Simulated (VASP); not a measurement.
Crystal: LiF.

```
Li F
1.0
     0.00000    1.99487    1.99487
     1.99487    0.00000    1.99487
     1.99487    1.99487    0.00000
Li F
1 1
Direct
  0.00000 0.00000 0.00000
  0.50000 0.50000 0.50000
```

Base run:

| Property | Result |
| --- | --- |
| Program | VASP 6.6.1 |
| Functional | PBEsol |
| Potentials or basis | VASP PAW PBE potentials, release 64 (Li_sv, F) |
| Cutoff | 750 eV |
| k mesh | 8 × 8 × 8 |
| Occupations | gaussian, width 0.01 eV |
| Spin | no spin polarisation |

Its results: band gap on the k mesh 9.16 eV; pressure 0.6 GPa.

**Question.** After a change of settings the same cell gave: band gap on the k mesh 22.10 eV; pressure -0.9 GPa. Which change was it?
A. occupations from gaussian, width 0.01 eV to methfessel-paxton, width 0.5 eV
B. k mesh from 8 × 8 × 8 to 3 × 3 × 3
C. functional from PBEsol to r2SCAN; cutoff from 750 eV to 830 eV
D. functional from PBEsol to HF; cutoff from 750 eV to 650 eV; k mesh from 8 × 8 × 8 to 6 × 6 × 6

**Answer.** D.

Caveats: some runs use coarse meshes; the PAW data sets were made with another functional, which shifts forces and pressure a little.

Time and hardware: 10 timed runs behind this (inputs of 2 atoms) took 6.9 s to 7.5 min of wall time each (median 17 s), on one MPI rank of Intel Xeon Platinum 8175M (Skylake/Cascade Lake). For example: PBE single point, 7.8 s; HF single point, 7.5 min. Each time covers all that its run computed. The hosts were shared with other jobs.
